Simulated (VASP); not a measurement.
Crystal: GdN.

```
Gd N
1.0
     3.37670    0.00000    0.00000
     0.00000    3.37670    0.00000
     0.00000    0.00000    3.37670
Gd N
1 1
Direct
  0.50000 0.50000 0.50000
  0.00000 0.00000 0.00000
```

The cell was generated, and may not be a known phase.

| Item | Value |
| --- | --- |
| Program | VASP 6.6.1 |
| Task | relaxation of cell and atoms |
| Functional | PBE |
| Potentials or basis | VASP PAW PBE potentials, release 64 (Gd, N) |
| Cutoff | 800 eV |
| k mesh | 6 × 6 × 6 |
| Occupations | gaussian, width 0.1 eV |
| Spin | collinear spin, ferromagnetic start |
| Starting moments | [7.0, 0.0] μB |

At the start: pressure -22.7 GPa; volume 19.25 Å³/atom.

Task: How do energy, volume and symmetry change on relaxing?

Result: Over 3 steps the energy falls by 497.2 meV/atom and the volume is 13.99 Å³/atom (-27.3 %); space group Pm-3m (No. 221, to 0.1 Å) before and after; moment 6.99 μB per cell.

The path:
```csv
step,energy change (eV),largest force (eV/Å),pressure (GPa),volume (Å³)
1,0.0000,0.0000,-22.70,38.50
2,-0.8505,0.0000,18.25,25.21
3,-0.9943,0.0000,-0.11,27.99
```

Final structure:
```cif
data_structure
_symmetry_space_group_name_H-M 'P 1'
_symmetry_Int_Tables_number 1
_cell_length_a 3.0361
_cell_length_b 3.0361
_cell_length_c 3.0361
_cell_angle_alpha 90.000
_cell_angle_beta 90.000
_cell_angle_gamma 90.000
_cell_volume 27.99
loop_
_atom_site_label
_atom_site_type_symbol
_atom_site_fract_x
_atom_site_fract_y
_atom_site_fract_z
_atom_site_occupancy
Gd1 Gd 0.50000 0.50000 0.50000 1
N1 N 0.00000 0.00000 0.00000 1
```

Caveat: the volume moved by over 15 % at a fixed basis, so the end points are rough; a cell with one magnetic atom can't hold antiferromagnetic order, which such compounds often take; semilocal functionals describe open f shells poorly, which spoils levels, moments and volumes.

Timing: the PBE cell relaxation behind this (2 atoms in its input) needed 16 min (wall time) on 4 MPI ranks of Intel Xeon Platinum 8259CL (Skylake/Cascade Lake). The command was `mpirun -np 4 vasp_std > vasp.out`. The host was shared with other jobs, which can slow a run.
